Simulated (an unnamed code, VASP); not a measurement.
**CsCl in VASP and in the unnamed code**

```
Cs Cl
1.0
     0.00000    3.50655    3.50655
     3.50655    0.00000    3.50655
     3.50655    3.50655    0.00000
Cs Cl
1 1
Direct
  0.00000 0.00000 0.00000
  0.50000 0.50000 0.50000
```

Alike in both runs: task single point; functional PBE; k mesh 1 × 1 × 1; collinear spin.

|  | VASP | unnamed code |
| --- | --- | --- |
| version | VASP 6.6.1 | unnamed code |
| potentials or method | VASP PAW PBE potentials, release 64 (Cs_sv, Cl), cutoff 500 eV | scalar-relativistic, plane waves, PAW |
| occupations | fermi-dirac, width 0.1 eV | fermi-dirac |
| valence electrons in the cell | 16 | 16 |

|  | VASP | unnamed code | unnamed code less VASP |
| --- | --- | --- | --- |
| gap on the k mesh at the Fermi level (eV) | 4.25 | 4.28 | +0.038 |
| least direct gap on the mesh (eV) | 4.25 | 4.28 | +0.038 |
| pressure (GPa) | 8.0 | 7.8 | -0.24 |
| net moment per atom (μB) | 0.00 | 0.00 | 0.000 |

The unnamed code's warnings: seeded moment not kept.

The k mesh is coarse, so the values compare programs but aren't converged. Spin-orbit coupling is off throughout.

How long it took:

|  | VASP | unnamed code |
| --- | --- | --- |
| wall time | not given | 4.1 s |
| run on | 1 core | 1 thread |
| processor | Intel Xeon 6975P-C (Granite Rapids) | not recorded |
| launch command | `mpirun -np 1 vasp_gam > vasp.out` | `dft run input.yaml --threads 1 --pin off --max-ram 1331MiB --backend cpu --events-out ev --progress --plain --runs-dir out` |

Each time is that of a single run on a host shared with other jobs, which can slow it. A time includes anything else that the run computed. The unnamed code was a development build.
